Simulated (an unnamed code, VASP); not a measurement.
**MoS2: VASP beside the unnamed code**

Contents of INCAR:

```
SYSTEM = MoS2
PREC     = Accurate       ! precision mode
ENCUT    = 520            ! plane-wave cutoff, eV
EDIFF    = 1E-6           ! SCF threshold, eV
ISMEAR   = 1              ! smearing method
SIGMA    = 0.123          ! smearing width, eV
LREAL    = .FALSE.        ! projectors in reciprocal space
LASPH    = .TRUE.         ! aspherical terms in the spheres
NELM     = 80             ! most SCF steps
ALGO     = Normal         ! electronic algorithm
ISIF     = 2              ! what is computed and relaxed
LWAVE    = .FALSE.        ! write WAVECAR
LCHARG   = .FALSE.        ! write CHGCAR
GGA      = PS             ! functional
NBANDS   = 35             ! bands
```

Contents of KPOINTS:

```
Automatic mesh
0
G
  12 12 4
  0 0 0
```

Contents of POSCAR:

```
MoS2
1.0
    3.0857031301      0.0000000000      0.0000000000
   -1.5428515651      2.6722972992      0.0000000000
    0.0000000000      0.0000000000     14.2812512267
Mo S
2 4
Direct
    0.3333333333      0.6666666667      0.2500000000
    0.6666666667      0.3333333333      0.7500000000
    0.3333333333      0.6666666667      0.6259932117
    0.6666666667      0.3333333333      0.1259932117
    0.3333333333      0.6666666667      0.8740067883
    0.6666666667      0.3333333333      0.3740067883
```

Input for the unnamed code:

```yaml
crystal:
  lattice:
    - [3.0857031301, 0.0, 0.0]
    - [-1.5428515651, 2.6722972992, 0.0]
    - [0.0, 0.0, 14.2812512267]
  atoms:
    - { symbol: Mo, position: [0.3333333333, 0.6666666667, 0.25] }
    - { symbol: Mo, position: [0.6666666667, 0.3333333333, 0.75] }
    - { symbol: S, position: [0.3333333333, 0.6666666667, 0.6259932117] }
    - { symbol: S, position: [0.6666666667, 0.3333333333, 0.1259932117] }
    - { symbol: S, position: [0.3333333333, 0.6666666667, 0.8740067883] }
    - { symbol: S, position: [0.6666666667, 0.3333333333, 0.3740067883] }
basis:
  ecutwfc: 420
kpoints:
  mp_grid: { grid: [12, 12, 4] }
hamiltonian:
  xc: pbesol
scf:
  occupations: { method: cold, width: 0.2 }
output:
  forces: true
  stress: true
  eigenvalues: true
```

Alike in both runs: task single point; functional PBEsol; k mesh 12 × 12 × 4; no spin polarisation.

```csv
,VASP,unnamed code
version,VASP 6.6.1,unnamed code
potentials or method,"VASP PAW PBE potentials, release 64 (Mo_sv, S)","scalar-relativistic, plane waves, PAW"
plane-wave cutoff (eV),520,420
occupations,"methfessel-paxton of order 1, width 0.123 eV","cold, width 0.2 eV"
valence electrons in the cell,52,52
```

```csv
,VASP,unnamed code,unnamed code less VASP
gap on the k mesh at the Fermi level (eV),0.85,0.85,-0.002
least direct gap on the mesh (eV),1.48,1.48,-0.004
pressure (GPa),-12.1,-12.1,-0.02
"traceless stress, the component that is largest in VASP (GPa)",-16.34,-16.31,+0.030
rms of the force components (eV/Å),1.355,1.356,+0.0013
```

VASP's potentials were made for PBE, not for PBEsol. Atom by atom the forces differ by 0.001 eV/Å (rms over components).

Cost of the runs:

- unnamed code: 5.7 s of wall time on 2 threads of an AMD EPYC 7R43 (Zen 3), started by `dft run input.yaml --threads 2 --pin off --max-ram 4096MiB --backend cpu --events-out ev --progress --plain --runs-dir out`.

Each time is that of a single run on a host shared with other jobs, which can slow it. A run may also have computed things that aren't shown. The unnamed code was a development build. These times show the scale of the cost.
